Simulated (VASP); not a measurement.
The system is Pb.

```
Pb
1.0
     0.00000    2.47502    2.47502
     2.47502    0.00000    2.47502
     2.47502    2.47502    0.00000
Pb
1
Direct
  0.00000 0.00000 0.00000
```

Base run:

* Program: VASP 6.6.1
* Functional: PBE0
* Potentials or basis: VASP PAW PBE potentials, release 64 (Pb_d)
* Cutoff: 520 eV
* k mesh: 7 × 7 × 7
* Occupations: tetrahedron
* Spin: no spin polarisation

Its results: band gap on the k mesh zero (bands 7 and 8 overlap by 10.46 eV); pressure 2.9 GPa.

**Question.** The run is repeated on the same cell with these changes: occupations from tetrahedron to methfessel-paxton, width 0.15 eV; dispersion from none to D3(BJ). What comes out?

**Answer.** Band gap on the k mesh zero (bands 7 and 8 overlap by 10.50 eV); pressure -1.3 GPa.

Caveats: the PAW data sets were made with another functional, which shifts forces and pressure a little; spin-orbit coupling is left out, which moves the levels of the heavy elements; tetrahedron occupations give inexact forces and stress in metals (at least some runs).

Wall time of the runs: PBE0+D3(BJ) single point, 18 min; PBE0 single point, 19 min. They ran on one MPI rank of Intel Xeon 6975P-C (Granite Rapids). Launch command: `mpirun -np 1 vasp_std > vasp.out`. Each time covers all that its run computed. The hosts were shared, so the times are rough.
